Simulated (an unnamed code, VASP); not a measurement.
# LaIr5: VASP beside the unnamed code

Contents of INCAR:

```
SYSTEM = LaIr5
ALGO = Normal
EDIFF = 1E-6
ENCUT = 560
GGA_COMPAT = .False.
ISIF = 2
ISMEAR = -1
LASPH = .True.
LCHARG = .True.
LELF = .True.
LMAXMIX = 6
LREAL = .False.
LVHAR = .True.
LWAVE = .False.
NBANDS = 57
NELM = 200
PREC = Accurate
SIGMA = 0.1
```

Contents of KPOINTS:

```
k-points
0
Gamma
  5 5 6
  0 0 0
```

POSCAR

```
LaIr5
1.0
    5.2875124472      0.0000000000      0.0000000000
   -2.6437562236      4.5791202991      0.0000000000
    0.0000000000      0.0000000000      4.1367297939
La Ir
1 5
Direct
    0.0000000000      0.0000000000      0.0000000000
    0.5000000000      0.0000000000      0.5000000000
    0.5000000000      0.5000000000      0.5000000000
    0.0000000000      0.5000000000      0.5000000000
    0.3333333333      0.6666666667      0.0000000000
    0.6666666667      0.3333333333      0.0000000000
```

Input for the unnamed code:

```yaml
crystal:
  lattice:
    - [5.287512447164837, 0.0, 0.0]
    - [-2.6437562235824186, 4.579120299060025, 0.0]
    - [0.0, 0.0, 4.13672979385431]
  atoms:
    - { symbol: La, position: [0.0, 0.0, 0.0] }
    - { symbol: Ir, position: [0.5, 0.0, 0.5] }
    - { symbol: Ir, position: [0.5, 0.5, 0.5] }
    - { symbol: Ir, position: [0.0, 0.5, 0.5] }
    - { symbol: Ir, position: [0.3333333333333333, 0.6666666666666666, 0.0] }
    - { symbol: Ir, position: [0.6666666666666666, 0.3333333333333333, 0.0] }
basis:
  ecutwfc: 420.0
kpoints:
  mp_grid:
    grid: [5, 5, 6]
hamiltonian:
  xc: lda
  pseudopotentials:
    kind: paw
scf:
  occupations:
    method: fermi_dirac
    width: 0.1
output:
  stress: true
```

Alike in both runs: task single point; functional LDA; k mesh 5 × 5 × 6; occupations fermi-dirac, width 0.1 eV; no spin polarisation.

|  | VASP | unnamed code |
| --- | --- | --- |
| version | VASP 6.6.1 | unnamed code |
| potentials or method | VASP PAW LDA potentials, release 64 (La, Ir_sv_GW), cutoff 560 eV | plane waves, PAW |
| valence electrons in the cell | 96 | 96 |

```csv
,VASP,unnamed code,unnamed code less VASP
pressure (GPa),9.2,9.7,+0.44
"traceless stress, the component that is largest in VASP (GPa)",8.12,7.80,-0.312
```

LDA's correlation is that of Perdew and Zunger in VASP and of Perdew and Wang (1992) in the unnamed code.

Spin-orbit coupling is off throughout.
